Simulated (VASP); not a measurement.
# ZrS2 (P-3m1) in VASP: relaxation of the atoms with PBE+D3(BJ)

Aim: the relaxation of the atoms of ZrS2 with PBE+D3(BJ).

Program: VASP 6.6.1. These are calculated values, not measurements. Logs are shortened: lines on timing, memory, paths and dates and some standing lists are left out, and cuts for length are marked.

**1. The cell of the first run**

It takes space group P-3m1 (No. 164, trigonal). Conventional cell: a = 3.691 Å, b = 3.691 Å, c = 6.041 Å, α = 90.00°, β = 90.00°, γ = 120.00°. Within 3.4 Å of Zr (site symmetry -3m) lie 6 S at 2.57 Å. Within 3.4 Å of S (site symmetry 3m) lie 3 Zr at 2.57 Å.

**2. Relaxation of the atoms, PBE+D3(BJ)**

File INCAR:

```
PREC     = Accurate       # precision mode
ENCUT    = 450            # plane-wave cutoff, eV
EDIFF    = 1E-7           # SCF threshold, eV
ISMEAR   = 0              # smearing method
SIGMA    = 0.02           # smearing width, eV
LREAL    = False          # projectors in reciprocal space
LASPH    = True           # aspherical terms in the spheres
NELM     = 120            # most SCF steps
ALGO     = Normal         # electronic algorithm
ISIF     = 2              # what is computed and relaxed
LWAVE    = False          # write WAVECAR
LCHARG   = False          # write CHGCAR
GGA      = PE             # functional
IVDW     = 12             # dispersion correction
IBRION   = 2              # ionic algorithm
NSW      = 70             # ionic steps
EDIFFG   = -0.002         # ionic threshold
GGA_COMPAT= False        
NELMIN   = 4
```

File KPOINTS:

```
regular mesh
0
Gamma
  9 9 6
```

File POSCAR:

```
ZrS2
1.0
    3.6913825498      0.0000000000      0.0000000000
   -1.8456912749      3.1968310632      0.0000000000
    0.0000000000      0.0000000000      6.0410770100
Zr S
1 2
Direct
    0.0000000000      0.0000000000      0.0000000000
    0.6666666700      0.3333333300      0.7620900300
    0.3333333300      0.6666666700      0.2379099700
```

Potentials or basis: VASP PAW PBE potentials, release 64 (Zr_sv, S).

On the command line:

```sh
$ cat potpaw_PBE.64/Zr_sv/POTCAR potpaw_PBE.64/S/POTCAR > POTCAR
$ mpirun -np 1 vasp_std > vasp.out
```

OUTCAR:

```text
PREC = Accurate
   ENCUT = 450
   EDIFF = 1E-7
   ISMEAR = 0
   LREAL = False
   LASPH = True
   NELM = 120
   ISIF = 2
   GGA = PE
   IVDW = 12
   IBRION = 2
   NSW = 70
   EDIFFG = -0.002
   NELMIN = 4
 IVDW          = 12

 ion  position               nearest neighbor table
   1  0.000  0.000  0.000-   2 2.57   3 2.57   3 2.57   2 2.57   2 2.57   3 2.57
   2  0.667  0.333  0.762-   1 2.57   1 2.57   1 2.57
   3  0.333  0.667  0.238-   1 2.57   1 2.57   1 2.57

  LATTYP: Found a hexagonal cell.
 ALAT       =     3.6913825498
 C/A-ratio  =     1.6365350728

  Lattice vectors:

 A1 = (   3.6913825498,   0.0000000000,   0.0000000000)
 A2 = (  -1.8456912749,   3.1968310632,   0.0000000000)
 A3 = (   0.0000000000,   0.0000000000,   6.0410770100)

Analysis of symmetry for initial positions (statically):
=====================================================================
 Subroutine PRICEL returns:
 Original cell was already a primitive cell.

 Routine SETGRP: Setting up the symmetry group for a
 hexagonal supercell.

 Subroutine GETGRP returns: Found 12 space group operations
 (whereof 12 operations were pure point group operations)
 out of a pool of 24 trial point group operations.

The static configuration has the point symmetry D_3d.

Analysis of symmetry for dynamics (positions and initial velocities):
=====================================================================
 Subroutine PRICEL returns:
 Original cell was already a primitive cell.

 Routine SETGRP: Setting up the symmetry group for a
 hexagonal supercell.

 Subroutine GETGRP returns: Found 12 space group operations
 (whereof 12 operations were pure point group operations)
 out of a pool of 24 trial point group operations.

The dynamic configuration has the point symmetry D_3d.

 Subroutine INISYM returns: Found 12 space group operations
 (whereof 12 operations are pure point group operations),
 and found     1 'primitive' translations

----------------------------------------------------------------------------------------

                                     Primitive cell

  volume of cell :      71.2891

  direct lattice vectors                    reciprocal lattice vectors
     3.691382550  0.000000000  0.000000000     0.270901210  0.156404887  0.000000000
    -1.845691275  3.196831063  0.000000000     0.000000000  0.312809773  0.000000000
     0.000000000  0.000000000  6.041077010     0.000000000  0.000000000  0.165533397
[... 70 lines left out ...]
   total plane-waves  NPLWV =  32928
   dimension x,y,z NGX =    28 NGY =   28 NGZ =   42
   dimension x,y,z NGXF=    56 NGYF=   56 NGZF=   84
   ions per type =               1   2
   NGX,Y,Z   is equivalent  to a cutoff of  12.61, 12.61, 11.56 a.u.
   NGXF,Y,Z  is equivalent  to a cutoff of  25.22, 25.22, 23.12 a.u.
 SYSTEM =  unknown system
   PREC   = accura    normal or accurate (medium, high low for compatibility)
   ISTART =      0    job   : 0-new  1-cont  2-samecut
   ICHARG =      2    charge: 1-file 2-atom 10-const
   ISPIN  =      1    spin polarized calculation?
   LNONCOLLINEAR =      F non collinear calculations
   LSORBIT =      F    spin-orbit coupling
   LASPH  =      T    aspherical Exc in radial PAW
   ENCUT  =  450.0 eV  33.07 Ry    5.75 a.u.   6.38  6.38 10.45*2*pi/ulx,y,z
   NELM   =    120;   NELMIN=  4; NELMDL= -5     # of ELM steps
   EDIFF  = 0.1E-06   stopping-criterion for ELM
   LREAL  =      F    real-space projection
   EDIFFG = -.2E-02   stopping-criterion for IOM
   NSW    =     70    number of steps for IOM
   IBRION =      2    ionic relax: 0-MD 1-quasi-New 2-CG
   NFREE  =      1    steps in history (QN), initial steepest desc. (CG)
   ISIF   =      2    stress and relaxation
   ISYM   =      2    0-nonsym 1-usesym 2-fastsym
   POTIM  = 0.5000    time-step for ionic-motion
   TEBEG  =    0.0;   TEEND  =   0.0 temperature during run
   PSTRESS=    0.0 pullay stress
   NELECT =      24.0000    total number of electrons
   NUPDOWN=      -1.0000    fix difference up-down
   EMIN   =  10.00;   EMAX   =-10.00  energy-range for DOS
   EFERMI =   0.00;   METHOD = LEGACY
   ISMEAR =     0;   SIGMA  =   0.02  broadening in eV -4-tet -1-fermi 0-gaus
   EFERMI_NEDOS =   21; number of points for ismear=-14 and -15
   IALGO  =     38    algorithm
   IMIX   =      4    mixing-type and parameters
     AMIX     =   0.40;   BMIX     =  1.00
     AMIX_MAG =   1.60;   BMIX_MAG =  1.00
  volume/ion in A,a.u.               =      23.76       160.36
  Fermi-wavevector in a.u.,A,eV,Ry     =   1.138861  2.152136 17.646828  1.297005
  Thomas-Fermi vector in A             =   2.275565
   LORBIT       =      0    0 simple, 1 ext, 2 COOP (PROOUT), +10 PAW based schemes
   GGA     = PE    functional components
   LHFCALC =     F    Hartree Fock is set to
   AEXX    =    0.0000 exact exchange contribution
   IVDW    =    12    specifies the selected vdW correction
   LEPSILON=     F    determine dielectric tensor
   LRPA    =     F    only Hartree local field effects (RPA)
 conjugate gradient relaxation of ions
 non-spin polarized calculation
 Gauss-broadening in eV      SIGMA  =   0.02
  energy-cutoff  :      450.00
  volume of cell :       71.29
 maximum number of plane-waves:      1563
 NGX is ok and might be reduce to    28

--------------------------------------- Ionic step        1  -------------------------------------------

 number of electron      23.9999998 magnetization

 Free energy of the ion-electron system (eV)
  ---------------------------------------------------
  ext. energy  EPLUGINS =         0.00000000
  ---------------------------------------------------
  free energy    TOTEN  =       -21.42512047 eV

  energy without entropy =      -21.42512047  energy(sigma->0) =      -21.42512047

------------------------ aborting loop because EDIFF is reached ----------------------------------------

 Edisp (eV)   -0.99101

 E8    (eV) :    -0.4197
[... 114 lines left out ...]
--------------------------------------- Ionic step        4  -------------------------------------------

 number of electron      23.9999998 magnetization

 Free energy of the ion-electron system (eV)
  ---------------------------------------------------
  ext. energy  EPLUGINS =         0.00000000
  ---------------------------------------------------
  free energy    TOTEN  =       -21.42535958 eV

  energy without entropy =      -21.42535958  energy(sigma->0) =      -21.42535958

 E-fermi :   4.3072     XC(G=0):  -9.3290

 val. band max:        4.1194574215   @ k =   0.1111  -0.0000   0.0000
 cond. band min:       5.1658082405   @ k =   0.4444  -0.0000   0.5000
 fundamental gap:      1.0463508191
 Fermi energy:         4.3072030584

 k-point     1 :       0.0000    0.0000    0.0000
  band No.  band energies     occupation
      1     -44.8724      2.00000
      2     -22.9270      2.00000
      3     -22.7787      2.00000
      4     -22.7787      2.00000
      5      -8.4338      2.00000
      6      -7.0519      2.00000
[... 433 lines left out ...]
      3     -22.8928      2.00000
      4     -22.8215      2.00000
      5      -7.7224      2.00000
      6      -7.2087      2.00000
[... 8 lines left out ...]
     15       7.5157      0.00000
     16       8.5822      0.00000

 [... further k-points ...]

------------------------ aborting loop because EDIFF is reached ----------------------------------------

 Edisp (eV)   -0.99115

 E8    (eV) :    -0.4198
[... 26 lines left out ...]
  FREE ENERGIE OF THE ION-ELECTRON SYSTEM (eV)
  ---------------------------------------------------
  free  energy   TOTEN  =       -22.4165049956 eV

  energy  without entropy=      -22.4165049956  energy(sigma->0) =      -22.41650500

 reached required accuracy - stopping structural energy minimisation
```

Wall time 2.2 min (1 thread of Intel Xeon 8259CL, shared host); peak memory 0.22 GiB.

What came out:

```
Free energy                : -22.4165 eV
Energy gained by relaxing  : 0.1 meV/atom
Ionic steps                : 4
Pressure after relaxing    : -2.2 GPa
Band gap on the k mesh     : 1.05 eV (least direct gap 1.64 eV)
Dispersion energy per atom : -0.330 eV
```

Stress tensor (GPa, compression positive):
```
-2.54  0.00  0.00
 0.00 -2.54  0.00
 0.00  0.00 -1.60
```

The path:
```csv
step,energy change (eV),largest force (eV/Å),pressure (GPa)
1,0.0000,0.0651,-1.92
2,-0.0003,0.0302,-2.09
3,-0.0004,0.0040,-2.24
4,-0.0004,0.0001,-2.23
```

Final structure:
```
CELL_PARAMETERS angstrom
3.69138 0.00000 0.00000
-1.84569 3.19683 0.00000
0.00000 0.00000 6.04108
ATOMIC_POSITIONS crystal
Zr 0.00000 0.00000 0.00000
S 0.66667 0.33333 0.76112
S 0.33333 0.66667 0.23888
```

A k mesh can miss the band edges.
